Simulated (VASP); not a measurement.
Input of a VASP 6.6.1 run:

Contents of INCAR:

```
SYSTEM = SnTeSe
PREC     = Accurate       ! precision mode
ENCUT    = 400            ! plane-wave cutoff, eV
EDIFF    = 1E-6           ! SCF threshold, eV
ISMEAR   = 0              ! smearing method
SIGMA    = 0.1            ! smearing width, eV
LREAL    = .False.        ! projectors in reciprocal space
LASPH    = .True.         ! aspherical terms in the spheres
NELM     = 120            ! most SCF steps
ALGO     = Normal         ! electronic algorithm
ISIF     = 2              ! what is computed and relaxed
LWAVE    = .False.        ! write WAVECAR
LCHARG   = .False.        ! write CHGCAR
LDIPOL   = .True.       
IDIPOL   = 3            
DIPOL    = 0.5 0.5 0.500
GGA      = PE             ! functional
IVDW     = 12             ! dispersion correction
NBANDS   = 20             ! bands
GGA_COMPAT= .False.      
NELMDL   = -8
```

The input KPOINTS:

```
Automatic mesh
0
Gamma
  12 12 1
  0 0 0
```

The input POSCAR:

```
SnTeSe
1.0
    3.8300000000      0.0000000000      0.0000000000
   -1.9150000000      3.3168772965      0.0000000000
    0.0000000000      0.0000000000     32.0000000000
Sn Se Te
1 1 1
Direct
    0.0000000000      0.0000000000      0.5028021147
    0.3333333333      0.6666666667      0.5491833537
    0.6666666667      0.3333333333      0.4477771037
```

Potentials or basis: VASP PAW PBE potentials, release 64 (Sn_d, Se, Te).

Run with:

```sh
$ cat potpaw_PBE.64/Sn_d/POTCAR potpaw_PBE.64/Se/POTCAR potpaw_PBE.64/Te/POTCAR > POTCAR
$ mpirun -np 1 vasp_std > vasp.out
```

(1) Predict the band gap on the k mesh.

(2) Estimate the dispersion energy per atom.

(3) What does it give for the largest force?

## Answers

(1) zero (bands 13 and 14 overlap by 0.20 eV).

(2) -0.295 eV.

(3) 1.222 eV/Å.

Caveat: spin-orbit coupling is left out, which moves the levels of the heavy elements.

The PBE+D3(BJ) single point behind this (3 atoms in its input) took 3.3 min of wall time on one MPI rank of Intel Xeon 8481C. The host was shared with other jobs, which can slow a run.
